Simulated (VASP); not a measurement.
# Ca3NF (Pm-3m) in VASP: single point with PBE

Aim: the single point of Ca3NF with PBE.

Everything below comes from runs of VASP 6.6.1. Logs are shortened: lines on timing, memory, paths and dates and some standing lists are left out, and cuts for length are marked.

## Step 1: The cell of the first run

It takes space group Pm-3m (No. 221, cubic). Conventional cell: a = 4.737 Å, b = 4.737 Å, c = 4.737 Å, α = 90.00°, β = 90.00°, γ = 90.00°. N (site symmetry m-3m) has 6 Ca at 2.37 Å within 3.1 Å. F (site symmetry m-3m) has 12 Ca at 3.35 Å and 8 N at 4.10 Å within 4.4 Å. Ca (site symmetry 4/mmm) has 2 N at 2.37 Å within 3.1 Å.

## Step 2: Single point, PBE

POSCAR

```
Ca3NF
1.0
    4.7366330000      0.0000000000      0.0000000000
    0.0000000000      4.7366330000      0.0000000000
    0.0000000000      0.0000000000      4.7366330000
N F Ca
1 1 3
Direct
    0.5000000000      0.5000000000      0.5000000000
    0.0000000000      0.0000000000      0.0000000000
    0.0000000000      0.5000000000      0.5000000000
    0.5000000000      0.0000000000      0.5000000000
    0.5000000000      0.5000000000      0.0000000000
```

INCAR.step1

```
SYSTEM = Ca3NF
PREC = Accurate ; ENCUT = 520
EDIFF = 1E-6 ; ISMEAR = -1
SIGMA = 0.1 ; LREAL = .False.
LASPH = .True. ; NELM = 120
ALGO = Normal ; ISIF = 2
LWAVE = .False. ; LCHARG = .True.
GGA = PE ; NBANDS = 29
GGA_COMPAT = .False. ; NEDOS = 2001
LORBIT = 11
```

KPOINTS.step1

```
Automatic mesh
0
Gamma
  7 7 7
  0 0 0
```

INCAR.step2

```
SYSTEM = Ca3NF
PREC = Accurate ; ENCUT = 520
EDIFF = 1E-6 ; ISMEAR = -5
SIGMA = 0.1 ; LREAL = .False.
LASPH = .True. ; NELM = 120
ALGO = Normal ; ISIF = 2
LWAVE = .False. ; LCHARG = .False.
GGA = PE ; LORBIT = 10
NEDOS = 2001 ; ICHARG = 11
GGA_COMPAT = .False.
```

KPOINTS.step2

```
Automatic mesh
0
Gamma
  11 11 11
  0 0 0
```

Potentials or basis: VASP PAW PBE potentials, release 64 (N, F, Ca_sv).

Command:

```
> cat potpaw_PBE.64/N/POTCAR potpaw_PBE.64/F/POTCAR potpaw_PBE.64/Ca_sv/POTCAR > POTCAR
> cp INCAR.step1 INCAR
> cp KPOINTS.step1 KPOINTS
> mpirun -np 1 vasp_std > vasp.out
> cp INCAR.step2 INCAR
> cp KPOINTS.step2 KPOINTS
> mpirun -np 1 vasp_std > vasp.out
```

OUTCAR:

```text
SYSTEM = Ca3NF
   PREC = Accurate
   ENCUT = 520
   EDIFF = 1E-6
   ISMEAR = -5
   LREAL = .False.
   LASPH = .True.
   NELM = 120
   ISIF = 2
   GGA = PE
   LORBIT = 10
   ICHARG = 11

 ion  position               nearest neighbor table
   1  0.500  0.500  0.500-   3 2.37   4 2.37   5 2.37   5 2.37   4 2.37   3 2.37
   2  0.000  0.000  0.000-
   3  0.000  0.500  0.500-   1 2.37   1 2.37
   4  0.500  0.000  0.500-   1 2.37   1 2.37
   5  0.500  0.500  0.000-   1 2.37   1 2.37

  LATTYP: Found a simple cubic cell.
 ALAT       =     4.7366330000

  Lattice vectors:

 A1 = (   4.7366330000,   0.0000000000,   0.0000000000)
 A2 = (   0.0000000000,   4.7366330000,   0.0000000000)
 A3 = (   0.0000000000,   0.0000000000,   4.7366330000)

Analysis of symmetry for initial positions (statically):
=====================================================================
 Subroutine PRICEL returns:
 Original cell was already a primitive cell.

 Routine SETGRP: Setting up the symmetry group for a
 simple cubic supercell.

 Subroutine GETGRP returns: Found 48 space group operations
 (whereof 48 operations were pure point group operations)
 out of a pool of 48 trial point group operations.

The static configuration has the point symmetry O_h .

Analysis of symmetry for dynamics (positions and initial velocities):
=====================================================================
 Subroutine PRICEL returns:
 Original cell was already a primitive cell.

 Routine SETGRP: Setting up the symmetry group for a
 simple cubic supercell.

 Subroutine GETGRP returns: Found 48 space group operations
 (whereof 48 operations were pure point group operations)
 out of a pool of 48 trial point group operations.

The dynamic configuration has the point symmetry O_h .

 Subroutine INISYM returns: Found 48 space group operations
 (whereof 48 operations are pure point group operations),
 and found     1 'primitive' translations

----------------------------------------------------------------------------------------

                                     Primitive cell

  volume of cell :     106.2696

  direct lattice vectors                    reciprocal lattice vectors
     4.736633000  0.000000000  0.000000000     0.211120431  0.000000000  0.000000000
     0.000000000  4.736633000  0.000000000     0.000000000  0.211120431  0.000000000
     0.000000000  0.000000000  4.736633000     0.000000000  0.000000000  0.211120431

  length of vectors
     4.736633000  4.736633000  4.736633000     0.211120431  0.211120431  0.211120431

  position of ions in fractional coordinates (direct lattice)
     0.500000000  0.500000000  0.500000000
     0.000000000  0.000000000  0.000000000
     0.000000000  0.500000000  0.500000000
     0.500000000  0.000000000  0.500000000
     0.500000000  0.500000000  0.000000000

  ion indices of the primitive-cell ions
   primitive index   ion index
                 1           1
                 2           2
                 3           3
                 4           4
                 5           5

----------------------------------------------------------------------------------------

 KPOINTS: Automatic mesh

Automatic generation of k-mesh.
 Grid dimensions read from file:
 generate k-points for:   11   11   11

 Generating k-lattice:

  Cartesian coordinates                     Fractional coordinates (reciprocal lattice)
     0.019192766  0.000000000  0.000000000     0.090909091  0.000000000  0.000000000
     0.000000000  0.019192766  0.000000000     0.000000000  0.090909091  0.000000000
     0.000000000  0.000000000  0.019192766     0.000000000  0.000000000  0.090909091

  Length of vectors
     0.019192766  0.019192766  0.019192766

  Shift w.r.t. Gamma in fractional coordinates (k-lattice)
     0.000000000  0.000000000  0.000000000

 TETIRR: Found    651 inequivalent tetrahedra from     7986

 Subroutine IBZKPT returns following result:
 ===========================================

 Found     56 irreducible k-points:

 Following reciprocal coordinates:
            Coordinates               Weight
  0.000000  0.000000  0.000000      1.000000
  0.090909  0.000000  0.000000      6.000000
  0.181818  0.000000  0.000000      6.000000
  0.272727  0.000000  0.000000      6.000000
  0.363636  0.000000  0.000000      6.000000
  0.454545  0.000000  0.000000      6.000000
[... 16 lines left out ...]
  0.181818  0.090909  0.090909     24.000000
  0.272727  0.090909  0.090909     24.000000
 [... further k-points ...]
   k-points           NKPTS =     56   k-points in BZ     NKDIM =     56   number of bands    NBANDS=     25
   number of dos      NEDOS =   2001   number of ions     NIONS =      5
   total plane-waves  NPLWV =  46656
   dimension x,y,z NGX =    36 NGY =   36 NGZ =   36
   dimension x,y,z NGXF=    72 NGYF=   72 NGZF=   72
   ions per type =               1   1   3
   NGX,Y,Z   is equivalent  to a cutoff of  12.64, 12.64, 12.64 a.u.
   NGXF,Y,Z  is equivalent  to a cutoff of  25.27, 25.27, 25.27 a.u.
 SYSTEM =  Ca3NF
   PREC   = accura    normal or accurate (medium, high low for compatibility)
   ISTART =      0    job   : 0-new  1-cont  2-samecut
   ICHARG =     11    charge: 1-file 2-atom 10-const
   ISPIN  =      1    spin polarized calculation?
   LNONCOLLINEAR =      F non collinear calculations
   LSORBIT =      F    spin-orbit coupling
   LASPH  =      T    aspherical Exc in radial PAW
   ENCUT  =  520.0 eV  38.22 Ry    6.18 a.u.   8.81  8.81  8.81*2*pi/ulx,y,z
   NELM   =    120;   NELMIN=  2; NELMDL=  0     # of ELM steps
   EDIFF  = 0.1E-05   stopping-criterion for ELM
   LREAL  =      F    real-space projection
   EDIFFG = 0.1E-04   stopping-criterion for IOM
   NSW    =      0    number of steps for IOM
   IBRION =     -1    ionic relax: 0-MD 1-quasi-New 2-CG
   NFREE  =      0    steps in history (QN), initial steepest desc. (CG)
   ISIF   =      2    stress and relaxation
   ISYM   =      2    0-nonsym 1-usesym 2-fastsym
   POTIM  = 0.5000    time-step for ionic-motion
   TEBEG  =    0.0;   TEEND  =   0.0 temperature during run
   PSTRESS=    0.0 pullay stress
   NELECT =      42.0000    total number of electrons
   NUPDOWN=      -1.0000    fix difference up-down
   EMIN   =  10.00;   EMAX   =-10.00  energy-range for DOS
   EFERMI =   0.00;   METHOD = LEGACY
   ISMEAR =    -5;   SIGMA  =   0.10  broadening in eV -4-tet -1-fermi 0-gaus
   EFERMI_NEDOS =   21; number of points for ismear=-14 and -15
   IALGO  =     38    algorithm
   IMIX   =      4    mixing-type and parameters
     AMIX     =   0.40;   BMIX     =  1.00
     AMIX_MAG =   1.60;   BMIX_MAG =  1.00
  volume/ion in A,a.u.               =      21.25       143.43
  Fermi-wavevector in a.u.,A,eV,Ry     =   1.201402  2.270320 19.638183  1.443366
  Thomas-Fermi vector in A             =   2.337211
   LORBIT       =     10    0 simple, 1 ext, 2 COOP (PROOUT), +10 PAW based schemes
   GGA     = PE    functional components
   LHFCALC =     F    Hartree Fock is set to
   AEXX    =    0.0000 exact exchange contribution
   IVDW    =     0    specifies the selected vdW correction
   LEPSILON=     F    determine dielectric tensor
   LRPA    =     F    only Hartree local field effects (RPA)
 non-spin polarized calculation
 Fermi weights with tetrahedron method with Bloechl corrections
  energy-cutoff  :      520.00
  volume of cell :      106.27
 maximum number of plane-waves:      2897
 NGX is ok and might be reduce to    36

 number of electron      41.9999980 magnetization

 Free energy of the ion-electron system (eV)
  ---------------------------------------------------
  ext. energy  EPLUGINS =         0.00000000
  ---------------------------------------------------
  free energy    TOTEN  =       -20.92286684 eV

  energy without entropy =      -20.92286684  energy(sigma->0) =      -20.92286684

 E-fermi :   3.9025     XC(G=0):  -8.9634

 val. band max:        3.8653401588   @ k =   0.1818   0.0909   0.0000
 cond. band min:       3.9003922237   @ k =   0.3636   0.0909   0.0909
 fundamental gap:      0.0350520649
 Fermi energy:         3.9024751988

 k-point     1 :       0.0000    0.0000    0.0000
  band No.  band energies     occupation
      1     -37.8700      2.00000
      2     -37.7643      2.00000
      3     -37.7643      2.00000
      4     -19.4930      2.00000
      5     -19.1168      2.00000
      6     -19.1168      2.00000
[... 17 lines left out ...]
     24       4.3979      0.00000
     25       4.3979      0.00000

 k-point     2 :       0.0909    0.0000    0.0000
  band No.  band energies     occupation
      1     -37.8681      2.00000
      2     -37.7662      2.00000
      3     -37.7643      2.00000
      4     -19.4961      2.00000
      5     -19.1119      2.00000
      6     -19.1119      2.00000
[... 17 lines left out ...]
     24       4.4234      0.00000
     25       4.4704      0.00000

 k-point     3 :       0.1818    0.0000    0.0000
  band No.  band energies     occupation
      1     -37.8626      2.00000
      2     -37.7716      2.00000
      3     -37.7642      2.00000
      4     -19.5039      2.00000
      5     -19.0980      2.00000
      6     -19.0980      2.00000
[... 552 lines left out ...]
 k-point    23 :       0.1818    0.0909    0.0909
  band No.  band energies     occupation
      1     -37.8590      2.00000
      2     -37.7722      2.00000
      3     -37.7670      2.00000
      4     -19.5083      2.00000
      5     -19.1081      2.00000
      6     -19.0801      2.00000
[... 17 lines left out ...]
     24       4.6273      0.00000
     25       4.7422      0.00000

 k-point    24 :       0.2727    0.0909    0.0909
  band No.  band energies     occupation
      1     -37.8509      2.00000
      2     -37.7802      2.00000
      3     -37.7669      2.00000
      4     -19.5164      2.00000
      5     -19.0930      2.00000
      6     -19.0616      2.00000
[... 17 lines left out ...]
     24       4.7243      0.00000
     25       4.9755      0.00000

 [... further k-points ...]

------------------------ aborting loop because EDIFF is reached ----------------------------------------

  FORCE on cell =-STRESS in cart. coord.  units (eV):
  Direction    XX          YY          ZZ          XY          YZ          ZX
  --------------------------------------------------------------------------------------
  -------------------------------------------------------------------------------------
  Total        2.4362496      2.4362496      2.4362496      0.0000000      0.0000000     -0.0000000
  in kB       36.7301889     36.7301889     36.7301889      0.0000000      0.0000000     -0.0000000
  external PRESSURE =      36.7301889 kB  Pullay stress =       0.0000000 kB

 VOLUME and BASIS-vectors are now :
 -----------------------------------------------------------------------------
  energy-cutoff  :      520.00
  volume of cell :      106.27
      direct lattice vectors                 reciprocal lattice vectors
     4.736633000  0.000000000  0.000000000     0.211120431  0.000000000  0.000000000
     0.000000000  4.736633000  0.000000000     0.000000000  0.211120431  0.000000000
     0.000000000  0.000000000  4.736633000     0.000000000  0.000000000  0.211120431

 POSITION                                       TOTAL-FORCE (eV/Angst)
 -----------------------------------------------------------------------------------
      2.36832      2.36832      2.36832         0.000000      0.000000      0.000000
      0.00000      0.00000      0.00000         0.000000      0.000000      0.000000
      0.00000      2.36832      2.36832         0.000000      0.000000      0.000000
      2.36832      0.00000      2.36832         0.000000      0.000000      0.000000
      2.36832      2.36832      0.00000         0.000000      0.000000      0.000000
 -----------------------------------------------------------------------------------
    total drift:                                0.000000      0.000000      0.000000

  FREE ENERGIE OF THE ION-ELECTRON SYSTEM (eV)
  ---------------------------------------------------
  free  energy   TOTEN  =       -20.9228668370 eV

  energy  without entropy=      -20.9228668370  energy(sigma->0) =      -20.92286684

 total charge

# of ion       s       p       d       tot
------------------------------------------
    1        1.252   2.411   0.000   3.663
    2        1.760   4.216   0.000   5.975
    3        2.072   5.855   0.283   8.210
    4        2.072   5.855   0.283   8.210
    5        2.072   5.855   0.283   8.210
--------------------------------------------------
tot          9.227  24.192   0.850  34.269
```

Run time: 4.1 min. Hardware: 1 thread of AMD EPYC 7R13, shared host; peak memory 0.29 GiB.

What came out:

- Valence electrons inside the program's atomic spheres: N 3.66; F 5.97; Ca 8.21

Levels at points of the mesh, in eV from the Fermi level:
```tsv
k point	band 19	band 20	band 21	band 22	band 23	band 24
(0.00, 0.00, 0.00)	-2.17	-2.17	-2.17	-0.20	-0.20	0.50
```
